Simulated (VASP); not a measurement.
## TiSO: single point with PBEsol

TiSO, a slab with vacuum:

```xyz
3
Lattice="3.1668 0.0000 0.0000 -1.5834 2.7425 0.0000 0.0000 0.0000 29.5360" Properties=species:S:1:pos:R:3 pbc="T T T"
Ti    0.0000    0.0000    9.2628
O     0.0000    1.8283   10.0483
S     1.5834    0.9142    7.6889
```

* Program: VASP 6.6.1
* Task: single point
* Functional: PBEsol
* Potentials or basis: VASP PAW PBE potentials, release 64 (Ti_sv, O, S)
* Cutoff: 520 eV
* k mesh: 6 × 6 × 1
* Occupations: gaussian, width 0.01 eV
* Spin: no spin polarisation

```yaml
Largest_force: 0.142 eV/Å
Band_gap_on_the_k_mesh: 0.56 eV
```

Forces in eV/Å, atoms in the order of the input:
```
Ti   0.000  0.000  0.109
O    0.000  0.000 -0.142
S    0.000  0.000  0.033
```

Levels at points of the mesh, in eV from the valence-band top:
```tsv
k point	band 9	band 10	band 11	band 12	band 13	band 14	band 15	band 16
(0.00, 0.00, 0.00)	-5.55	-2.59	0.00	0.00	0.56	0.56	1.45	3.96
(0.50, 0.00, 0.00)	-4.91	-3.95	-2.52	-1.61	0.71	1.45	1.54	3.72
```

Run time: 100 s on 1 thread of Intel Xeon 8481C (shared host), peak memory 0.36 GiB.

Caveat: the PAW data sets were made with another functional, which shifts forces and pressure a little.
